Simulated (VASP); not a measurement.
Al4Ga11N16 (a cell with a defect): single point with PBEsol

Al4Ga11N16 (a cell with a defect):

```
Al Ga N
1.0
    -4.46763    4.46763    4.46763
     4.46763   -4.46763    4.46763
     4.46763    4.46763   -4.46763
Al Ga N
4 11 16
Direct
  0.99987 0.49879 0.50000
  0.49879 0.99987 0.50000
  0.50013 0.50013 0.99892
  0.00121 0.00121 0.00108
  0.75000 0.75000 0.50000
  0.75000 0.25000 0.00000
  0.25000 0.75000 0.00000
  0.24897 0.49539 0.25235
  0.75696 0.00461 0.25358
  0.74304 0.49662 0.74765
  0.25103 0.00338 0.74642
  0.49662 0.74304 0.74765
  0.00338 0.25103 0.74642
  0.00461 0.75696 0.25358
  0.49539 0.24897 0.25235
  0.51910 0.51910 0.77647
  0.99866 0.99866 0.75250
  0.99818 0.49938 0.25387
  0.49938 0.99818 0.25387
  0.50134 0.75384 0.50000
  0.98090 0.25738 0.50000
  0.00062 0.75449 0.99879
  0.50182 0.25569 0.00121
  0.75384 0.50134 0.50000
  0.25738 0.98090 0.50000
  0.25569 0.50182 0.00121
  0.75449 0.00062 0.99879
  0.24262 0.24262 0.22353
  0.74616 0.74616 0.24750
  0.74551 0.24431 0.74613
  0.24431 0.74551 0.74613
```

This cell differs from its parent crystal: atoms taken out, then relaxed in part.

```yaml
Program: VASP 6.6.1
Task: single point
Functional: PBEsol
Potentials_or_basis: VASP PAW PBE potentials, release 64 (Al, Ga_d, N)
Cutoff: 520 eV
k_mesh: 2 × 2 × 2, shifted
Occupations: gaussian, width 0.01 eV
Spin: collinear spin
Starting_moments: "[0.0, 0.0, 0.0, 0.0, 0.0, 0.0, 0.0, 0.0, 0.0, 0.0, 0.0, 0.0, 0.0, 0.0, 0.0, 0.25, 0.0, 0.0, 0.0, 0.0, 0.25, 0.0, 0.0, 0.0, 0.25, 0.0, 0.0, 0.25, 0.0, 0.0, 0.0] μB"
Dipole_correction: no
Charge: -2
Further_INCAR_settings: LREAL = Auto; ALGO = Normal; EDIFF = 1e-06; NBANDS = 142; NELECT = 237.0
```

The largest force is 0.031 eV/Å and the net moment is 1.00 μB per cell. The site moments are Al -0.00; Ga +0.01, +0.00 (each value once); N +0.14, +0.01 (each value once) μB and the valence electrons inside the program's atomic spheres are Al 0.84; Ga 11.97, 11.95, 11.94 (each value once); N 3.75, 3.77, 3.76 (each value once).

Forces in eV/Å, atoms in the order of the input:
```
Al   0.001 -0.001  0.005
Al  -0.001  0.001  0.005
Al   0.001  0.001 -0.005
Al  -0.001 -0.001 -0.005
Ga   0.000  0.000  0.000
Ga   0.000  0.000  0.000
Ga   0.000  0.000  0.000
Ga   0.005  0.011 -0.012
Ga  -0.005  0.011  0.012
Ga  -0.005 -0.011 -0.012
Ga   0.005 -0.011  0.012
Ga  -0.011 -0.005 -0.012
Ga  -0.011  0.005  0.012
Ga   0.011 -0.005  0.012
Ga   0.011  0.005 -0.012
N   -0.004 -0.004  0.030
N   -0.004 -0.004 -0.005
N   -0.008 -0.005  0.007
N   -0.005 -0.008  0.007
N   -0.004  0.004  0.005
N   -0.004  0.004 -0.030
N   -0.005  0.008 -0.007
N   -0.008  0.005 -0.007
N    0.004 -0.004  0.005
N    0.004 -0.004 -0.030
N    0.005 -0.008 -0.007
N    0.008 -0.005 -0.007
N    0.004  0.004  0.030
N    0.004  0.004 -0.005
N    0.008  0.005  0.007
N    0.005  0.008  0.007
```

Levels at points of the mesh, in eV from the Fermi level:
Spin up:
| k point | band 117 | band 118 | band 119 | band 120 | band 121 | band 122 |
| --- | --- | --- | --- | --- | --- | --- |
| (0.25, 0.25, 0.25) | -0.34 | -0.34 | -0.34 | 3.84 | 3.91 | 3.91 |
Spin down:
```
           k point  band 116  band 117  band 118  band 119  band 120  band 121
(0.25, 0.25, 0.25)     -1.10      0.00      0.00      0.04      3.88      3.94
```

It took 8.4 min on 1 thread of Intel(R) Xeon(R) Platinum 8559C (Emerald Rapids), on a shared host, peak memory 0.75 GiB.

Caveat: the k points lie up to 0.50 Å⁻¹ apart; the cell carries a net charge on a neutralising background, which shifts energy and pressure; the cell differs from its parent crystal (atoms taken out, then relaxed in part); the cell is charged against a uniform background, so pressure and absolute levels hang on convention; the PAW data sets were made with another functional, which shifts forces and pressure a little.
